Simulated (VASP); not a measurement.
# C (I4_1/amd) in VASP: further runs

C is run at these levels: PBE; tasks: single point.

All numbers are computed with VASP 6.6.1; they aren't measurements. Logs are shortened: lines on timing, memory, paths and dates and some standing lists are left out, and cuts for length are marked.

**1. The cell of the first run**

It takes space group I4_1/amd (No. 141, tetragonal). Conventional cell: a = 2.500 Å, b = 2.500 Å, c = 3.580 Å, α = 90.00°, β = 90.00°, γ = 90.00°. C (site symmetry -4m2) has 4 C at 1.54 Å within 2.0 Å.

**2. Single point, PBE (strained cell)**

INCAR reads:

```
ALGO = Normal
EDIFF = 1E-6
ENCUT = 600
GGA = PE
GGA_COMPAT = F
ISIF = 2
ISMEAR = 0
LASPH = T
LCHARG = F
LREAL = F
LWAVE = F
NBANDS = 11
NELM = 120
PREC = Accurate
SIGMA = 0.02
```

KPOINTS reads:

```
k-points
0
Gamma
  10 10 10
```

POSCAR reads:

```
C
1.0
    0.0000000000      1.7679449668      1.7900816103
    1.7679449668      0.0000000000      1.7900816103
    1.7679449668      1.7679449668      0.0000000000
C
2
Direct
    0.0000000000      0.0000000000      0.0000000000
    0.2500000000      0.2500000000      0.2500000000
```

Potentials or basis: VASP PAW PBE potentials, release 64 (C).

On the command line:

```
$ cat potpaw_PBE.64/C/POTCAR > POTCAR
$ mpirun -np 1 vasp_std > vasp.out
```

OUTCAR:

```text
EDIFF = 1E-6
   ENCUT = 600
   GGA = PE
   ISIF = 2
   ISMEAR = 0
   LASPH = T
   LREAL = F
   NELM = 120
   PREC = Accurate

 ion  position               nearest neighbor table
   1  0.000  0.000  0.000-   2 1.54   2 1.54   2 1.54   2 1.54
   2  0.250  0.250  0.250-   1 1.54   1 1.54   1 1.54   1 1.54

  LATTYP: Found a body centered tetragonal cell.
 ALAT       =     2.5002517496
 C/A-ratio  =     1.4319210940

  Lattice vectors:

 A1 = (  -1.7679449668,   0.0000000000,   1.7900816103)
 A2 = (   1.7679449668,   0.0000000000,   1.7900816103)
 A3 = (   0.0000000000,   1.7679449668,  -1.7900816103)

Analysis of symmetry for initial positions (statically):
=====================================================================
 Subroutine PRICEL returns:
 Original cell was already a primitive cell.

 Routine SETGRP: Setting up the symmetry group for a
 body centered tetragonal supercell.

 Subroutine GETGRP returns: Found 16 space group operations
 (whereof  8 operations were pure point group operations)
 out of a pool of 16 trial point group operations.

The static configuration has the point symmetry D_2d.
 The point group associated with its full space group is D_4h.

Analysis of symmetry for dynamics (positions and initial velocities):
=====================================================================
 Subroutine PRICEL returns:
 Original cell was already a primitive cell.

 Routine SETGRP: Setting up the symmetry group for a
 body centered tetragonal supercell.

 Subroutine GETGRP returns: Found 16 space group operations
 (whereof  8 operations were pure point group operations)
 out of a pool of 16 trial point group operations.

The dynamic configuration has the point symmetry D_2d.
 The point group associated with its full space group is D_4h.

 Subroutine INISYM returns: Found 16 space group operations
 (whereof  8 operations are pure point group operations),
 and found     1 'primitive' translations

----------------------------------------------------------------------------------------

                                     Primitive cell

  volume of cell :      11.1903

  direct lattice vectors                    reciprocal lattice vectors
     0.000000000  1.767944967  1.790081610    -0.282814233  0.282814233  0.279316874
     1.767944967  0.000000000  1.790081610     0.282814233 -0.282814233  0.279316874
     1.767944967  1.767944967  0.000000000     0.282814233  0.282814233 -0.279316874

  length of vectors
     2.515953413  2.515953413  2.500251750     0.487837777  0.487837777  0.487837777

  position of ions in fractional coordinates (direct lattice)
     0.000000000  0.000000000  0.000000000
     0.250000000  0.250000000  0.250000000

  ion indices of the primitive-cell ions
   primitive index   ion index
                 1           1
                 2           2

----------------------------------------------------------------------------------------

 KPOINTS: k-points

Automatic generation of k-mesh.
 Grid dimensions read from file:
 generate k-points for:   10   10   10

 Generating k-lattice:

  Cartesian coordinates                     Fractional coordinates (reciprocal lattice)
    -0.028281423  0.028281423  0.027931687     0.100000000  0.000000000  0.000000000
     0.028281423 -0.028281423  0.027931687     0.000000000  0.100000000  0.000000000
     0.028281423  0.028281423 -0.027931687     0.000000000  0.000000000  0.100000000

  Length of vectors
     0.048783778  0.048783778  0.048783778

  Shift w.r.t. Gamma in fractional coordinates (k-lattice)
     0.000000000  0.000000000  0.000000000

 Subroutine IBZKPT returns following result:
 ===========================================

 Found    102 irreducible k-points:

 Following reciprocal coordinates:
            Coordinates               Weight
  0.000000  0.000000  0.000000      1.000000
  0.100000  0.000000  0.000000      8.000000
  0.200000  0.000000  0.000000      8.000000
  0.300000  0.000000  0.000000      8.000000
  0.400000  0.000000  0.000000      8.000000
  0.500000  0.000000  0.000000      4.000000
[... 16 lines left out ...]
  0.300000  0.300000  0.000000      2.000000
  0.400000  0.300000  0.000000      8.000000
 [... further k-points ...]
   k-points           NKPTS =    102   k-points in BZ     NKDIM =    102   number of bands    NBANDS=     11
   number of dos      NEDOS =    301   number of ions     NIONS =      2
   total plane-waves  NPLWV =   8000
   dimension x,y,z NGX =    20 NGY =   20 NGZ =   20
   dimension x,y,z NGXF=    40 NGYF=   40 NGZF=   40
   ions per type =               2
   NGX,Y,Z   is equivalent  to a cutoff of  13.22, 13.22, 13.30 a.u.
   NGXF,Y,Z  is equivalent  to a cutoff of  26.43, 26.43, 26.60 a.u.
 SYSTEM =  unknown system
   PREC   = accura    normal or accurate (medium, high low for compatibility)
   ISTART =      0    job   : 0-new  1-cont  2-samecut
   ICHARG =      2    charge: 1-file 2-atom 10-const
   ISPIN  =      1    spin polarized calculation?
   LNONCOLLINEAR =      F non collinear calculations
   LSORBIT =      F    spin-orbit coupling
   LASPH  =      T    aspherical Exc in radial PAW
   ENCUT  =  600.0 eV  44.10 Ry    6.64 a.u.   5.02  5.02  4.99*2*pi/ulx,y,z
   NELM   =    120;   NELMIN=  2; NELMDL= -5     # of ELM steps
   EDIFF  = 0.1E-05   stopping-criterion for ELM
   LREAL  =      F    real-space projection
   EDIFFG = 0.1E-04   stopping-criterion for IOM
   NSW    =      0    number of steps for IOM
   IBRION =     -1    ionic relax: 0-MD 1-quasi-New 2-CG
   NFREE  =      0    steps in history (QN), initial steepest desc. (CG)
   ISIF   =      2    stress and relaxation
   ISYM   =      2    0-nonsym 1-usesym 2-fastsym
   POTIM  = 0.5000    time-step for ionic-motion
   TEBEG  =    0.0;   TEEND  =   0.0 temperature during run
   PSTRESS=    0.0 pullay stress
   NELECT =       8.0000    total number of electrons
   NUPDOWN=      -1.0000    fix difference up-down
   EMIN   =  10.00;   EMAX   =-10.00  energy-range for DOS
   EFERMI =   0.00;   METHOD = LEGACY
   ISMEAR =     0;   SIGMA  =   0.02  broadening in eV -4-tet -1-fermi 0-gaus
   EFERMI_NEDOS =   21; number of points for ismear=-14 and -15
   IALGO  =     38    algorithm
   IMIX   =      4    mixing-type and parameters
     AMIX     =   0.40;   BMIX     =  1.00
     AMIX_MAG =   1.60;   BMIX_MAG =  1.00
  volume/ion in A,a.u.               =       5.60        37.76
  Fermi-wavevector in a.u.,A,eV,Ry     =   1.463833  2.766242 29.154641  2.142806
  Thomas-Fermi vector in A             =   2.579881
   LORBIT       =      0    0 simple, 1 ext, 2 COOP (PROOUT), +10 PAW based schemes
   GGA     = PE    functional components
   LHFCALC =     F    Hartree Fock is set to
   AEXX    =    0.0000 exact exchange contribution
   IVDW    =     0    specifies the selected vdW correction
   LEPSILON=     F    determine dielectric tensor
   LRPA    =     F    only Hartree local field effects (RPA)
 non-spin polarized calculation
 Gauss-broadening in eV      SIGMA  =   0.02
  energy-cutoff  :      600.00
  volume of cell :       11.19
 maximum number of plane-waves:       384
   NGX =  9   NGY =  9   NGZ =  9

 number of electron       7.9999999 magnetization

 Free energy of the ion-electron system (eV)
  ---------------------------------------------------
  ext. energy  EPLUGINS =         0.00000000
  ---------------------------------------------------
  free energy    TOTEN  =       -18.18123685 eV

  energy without entropy =      -18.18123685  energy(sigma->0) =      -18.18123685

 E-fermi :  10.1775     XC(G=0): -13.3194

 val. band max:        9.9908155084   @ k =   0.0000   0.0000   0.0000
 cond. band min:      14.0260690595   @ k =   0.4000   0.0000   0.4000
 fundamental gap:      4.0352535511
 Fermi energy:        10.1775381608

 k-point     1 :       0.0000    0.0000    0.0000
  band No.  band energies     occupation
      1     -11.7337      2.00000
      2       9.7986      2.00000
      3       9.9908      2.00000
      4       9.9908      2.00000
      5      15.5043      0.00000
      6      15.5043      0.00000
      7      15.6595      0.00000
      8      23.5688      0.00000
      9      29.3985      0.00000
     10      36.2616      0.00000
     11      36.9432      0.00000

 k-point     2 :       0.1000    0.0000    0.0000
  band No.  band energies     occupation
      1     -11.4543      2.00000
      2       8.2291      2.00000
      3       9.4096      2.00000
      4       9.5421      2.00000
      5      16.1046      0.00000
      6      16.1693      0.00000
      7      16.5488      0.00000
      8      23.7907      0.00000
      9      29.8451      0.00000
     10      33.7983      0.00000
     11      34.2874      0.00000

 k-point     3 :       0.2000    0.0000    0.0000
  band No.  band energies     occupation
      1     -10.6210      2.00000
      2       4.9974      2.00000
      3       8.5050      2.00000
      4       8.6677      2.00000
      5      17.2687      0.00000
      6      17.2778      0.00000
      7      17.8135      0.00000
      8      24.4038      0.00000
      9      30.6067      0.00000
     10      32.3706      0.00000
     11      32.6812      0.00000

 k-point     4 :       0.3000    0.0000    0.0000
  band No.  band energies     occupation
      1      -9.2538      2.00000
      2       1.5671      2.00000
      3       7.6887      2.00000
      4       7.8834      2.00000
      5      18.0327      0.00000
      6      18.1322      0.00000
      7      18.5811      0.00000
      8      25.1470      0.00000
      9      30.9420      0.00000
     10      32.7603      0.00000
     11      32.8670      0.00000

 k-point     5 :       0.4000    0.0000    0.0000
  band No.  band energies     occupation
      1      -7.4224      2.00000
      2      -1.5976      2.00000
      3       7.1591      2.00000
      4       7.3778      2.00000
      5      18.2787      0.00000
      6      18.4501      0.00000
      7      18.9406      0.00000
      8      25.6252      0.00000
      9      31.4496      0.00000
     10      34.5967      0.00000
     11      34.6319      0.00000
[... 211 lines left out ...]
 k-point    21 :      -0.3000    0.2000    0.0000
  band No.  band energies     occupation
      1      -7.1069      2.00000
      2       0.0929      2.00000
      3       3.1547      2.00000
      4       7.0203      2.00000
      5      18.1749      0.00000
      6      19.8294      0.00000
      7      21.6506      0.00000
      8      24.5090      0.00000
      9      30.0197      0.00000
     10      31.2566      0.00000
     11      34.9481      0.00000

 k-point    22 :      -0.2000    0.2000    0.0000
  band No.  band energies     occupation
      1      -8.7780      2.00000
      2       2.8459      2.00000
      3       3.7492      2.00000
      4       8.0329      2.00000
      5      18.4533      0.00000
      6      18.7985      0.00000
      7      20.3582      0.00000
      8      23.7427      0.00000
      9      30.1584      0.00000
     10      31.1690      0.00000
     11      34.2793      0.00000

 k-point    23 :       0.3000    0.3000    0.0000
  band No.  band energies     occupation
      1      -8.4844      2.00000
      2       3.6514      2.00000
      3       5.0799      2.00000
      4       5.0799      2.00000
      5      14.3801      0.00000
      6      18.7609      0.00000
      7      23.1379      0.00000
      8      23.1379      0.00000
      9      30.8209      0.00000
     10      32.8656      0.00000
     11      41.1231      0.00000

 k-point    24 :       0.4000    0.3000    0.0000
  band No.  band energies     occupation
      1      -7.1688      2.00000
      2       1.7243      2.00000
      3       3.9004      2.00000
      4       4.6126      2.00000
      5      14.9518      0.00000
      6      18.1425      0.00000
      7      24.1462      0.00000
      8      24.1946      0.00000
      9      31.7711      0.00000
     10      32.8993      0.00000
     11      41.0268      0.00000

 [... further k-points ...]

------------------------ aborting loop because EDIFF is reached ----------------------------------------

  FORCE on cell =-STRESS in cart. coord.  units (eV):
  Direction    XX          YY          ZZ          XY          YZ          ZX
  --------------------------------------------------------------------------------------
  -------------------------------------------------------------------------------------
  Total        0.8326672      0.8326672      0.0012577      0.0000000     -0.0000000     -0.0000000
  in kB      119.2179784    119.2179784      0.1800686      0.0000000     -0.0000000     -0.0000000
  external PRESSURE =      79.5386751 kB  Pullay stress =       0.0000000 kB

 VOLUME and BASIS-vectors are now :
 -----------------------------------------------------------------------------
  energy-cutoff  :      600.00
  volume of cell :       11.19
      direct lattice vectors                 reciprocal lattice vectors
     0.000000000  1.767944967  1.790081610    -0.282814233  0.282814233  0.279316874
     1.767944967  0.000000000  1.790081610     0.282814233 -0.282814233  0.279316874
     1.767944967  1.767944967  0.000000000     0.282814233  0.282814233 -0.279316874

 POSITION                                       TOTAL-FORCE (eV/Angst)
 -----------------------------------------------------------------------------------
      0.00000      0.00000      0.00000         0.000000      0.000000      0.000000
      0.88397      0.88397      0.89504        -0.000000     -0.000000     -0.000000
 -----------------------------------------------------------------------------------
    total drift:                                0.000000      0.000000      0.000000

  FREE ENERGIE OF THE ION-ELECTRON SYSTEM (eV)
  ---------------------------------------------------
  free  energy   TOTEN  =       -18.1812368505 eV

  energy  without entropy=      -18.1812368505  energy(sigma->0) =      -18.18123685
```

It took 9.2 s on 1 thread of Intel Xeon 8481C, shared host; peak memory 0.12 GiB.

Results:

| Property | Result |
| --- | --- |
| Free energy | -18.1812 eV |
| Pressure | 8.0 GPa |
| Band gap on the k mesh | 4.04 eV (least direct gap 5.51 eV) |

Levels at points of the mesh, in eV from the valence-band top:
```csv
k point,band 1,band 2,band 3,band 4,band 5,band 6,band 7,band 8,band 9
"(0.00, 0.00, 0.00)",-21.72,-0.19,0.00,0.00,5.51,5.51,5.67,13.58,19.41
"(0.50, 0.00, 0.00)",-15.87,-13.59,-3.01,-2.79,8.32,8.51,9.05,15.76,22.02
"(0.50, 0.50, 0.00)",-13.05,-13.05,-6.32,-6.32,4.92,4.92,16.90,16.90,23.29
"(0.50, 0.00, 0.50)",-12.86,-12.86,-6.51,-6.51,4.63,4.63,16.96,16.96,23.47
```

Caveat: the cell differs from its parent crystal (strained cell); the stress differs along the axes, from 0 to 12 GPa.

**3. Single point, PBE (strained cell)**

INCAR reads:

```
PREC = Accurate
ENCUT = 600
EDIFF = 1E-6
ISMEAR = 0
SIGMA = 0.02
LREAL = F
LASPH = T
NELM = 120
ALGO = Normal
ISIF = 2
LWAVE = F
LCHARG = F
GGA = PE
NBANDS = 11
GGA_COMPAT = F
```

KPOINTS reads:

```
Automatic mesh
0
Gamma
  10 10 10
```

POSCAR reads:

```
C
1.0
    0.0000000000      1.7679449668      1.7496584458
    1.7679449668      0.0000000000      1.7496584458
    1.7679449668      1.7679449668      0.0000000000
C
2
Direct
    0.0000000000      0.0000000000      0.0000000000
    0.2500000000      0.2500000000      0.2500000000
```

Potentials or basis: VASP PAW PBE potentials, release 64 (C).

On the command line:

```
$ cat potpaw_PBE.64/C/POTCAR > POTCAR
$ mpirun -np 1 vasp_std > vasp.out
```

OUTCAR:

```text
PREC = Accurate
   ENCUT = 600
   EDIFF = 1E-6
   ISMEAR = 0
   LREAL = F
   LASPH = T
   NELM = 120
   ISIF = 2
   GGA = PE

 ion  position               nearest neighbor table
   1  0.000  0.000  0.000-   2 1.53   2 1.53   2 1.53   2 1.53
   2  0.250  0.250  0.250-   1 1.53   1 1.53   1 1.53   1 1.53

  LATTYP: Found a body centered tetragonal cell.
 ALAT       =     2.5002517496
 C/A-ratio  =     1.3995858186

  Lattice vectors:

 A1 = (   0.0000000000,  -1.7679449668,  -1.7496584458)
 A2 = (   0.0000000000,   1.7679449668,  -1.7496584458)
 A3 = (   1.7679449668,   0.0000000000,   1.7496584458)

Analysis of symmetry for initial positions (statically):
=====================================================================
 Subroutine PRICEL returns:
 Original cell was already a primitive cell.

 Routine SETGRP: Setting up the symmetry group for a
 body centered tetragonal supercell.

 Subroutine GETGRP returns: Found 16 space group operations
 (whereof  8 operations were pure point group operations)
 out of a pool of 16 trial point group operations.
[... 173 lines left out ...]
  band No.  band energies     occupation
      1     -11.7096      2.00000
      2      10.2103      2.00000
      3      10.2103      2.00000
      4      10.3694      2.00000
      5      15.8678      0.00000
      6      15.9989      0.00000
      7      15.9989      0.00000
      8      24.4385      0.00000
      9      30.0330      0.00000
     10      36.9258      0.00000
     11      37.4648      0.00000
[... 309 lines left out ...]
 k-point    24 :       0.4000    0.3000    0.0000
  band No.  band energies     occupation
      1      -6.9393      2.00000
      2       2.1394      2.00000
      3       4.0609      2.00000
      4       4.6171      2.00000
      5      14.9871      0.00000
      6      18.3038      0.00000
      7      24.7816      0.00000
      8      24.8892      0.00000
      9      32.8443      0.00000
     10      33.8522      0.00000
     11      41.4858      0.00000

 [... further k-points ...]

------------------------ aborting loop because EDIFF is reached ----------------------------------------

  FORCE on cell =-STRESS in cart. coord.  units (eV):
  Direction    XX          YY          ZZ          XY          YZ          ZX
  --------------------------------------------------------------------------------------
  -------------------------------------------------------------------------------------
  Total        1.0712148      1.0712148      1.7502613      0.0000000      0.0000000     -0.0000000
  in kB      156.9156986    156.9156986    256.3850591      0.0000000      0.0000000     -0.0000000
  external PRESSURE =     190.0721521 kB  Pullay stress =       0.0000000 kB

 VOLUME and BASIS-vectors are now :
 -----------------------------------------------------------------------------
  energy-cutoff  :      600.00
  volume of cell :       10.94
      direct lattice vectors                 reciprocal lattice vectors
     0.000000000  1.767944967  1.749658446    -0.282814233  0.282814233  0.285770061
     1.767944967  0.000000000  1.749658446     0.282814233 -0.282814233  0.285770061
     1.767944967  1.767944967  0.000000000     0.282814233  0.282814233 -0.285770061

 POSITION                                       TOTAL-FORCE (eV/Angst)
 -----------------------------------------------------------------------------------
      0.00000      0.00000      0.00000         0.000000      0.000000      0.000000
      0.88397      0.88397      0.87483        -0.000000     -0.000000     -0.000000
 -----------------------------------------------------------------------------------
    total drift:                                0.000000      0.000000      0.000000

  FREE ENERGIE OF THE ION-ELECTRON SYSTEM (eV)
  ---------------------------------------------------
  free  energy   TOTEN  =       -18.1600121094 eV

  energy  without entropy=      -18.1600121094  energy(sigma->0) =      -18.16001211
```

It took 10 s on 1 thread of Intel Xeon 8481C, shared host; peak memory 0.13 GiB.

What came out:

```
Free energy            : -18.1600 eV
Pressure               : 19.0 GPa
Band gap on the k mesh : 3.97 eV (least direct gap 5.50 eV)
```

Caveat: the cell differs from its parent crystal (strained cell); the stress differs along the axes, from 16 to 26 GPa. A k mesh can miss the band edges.
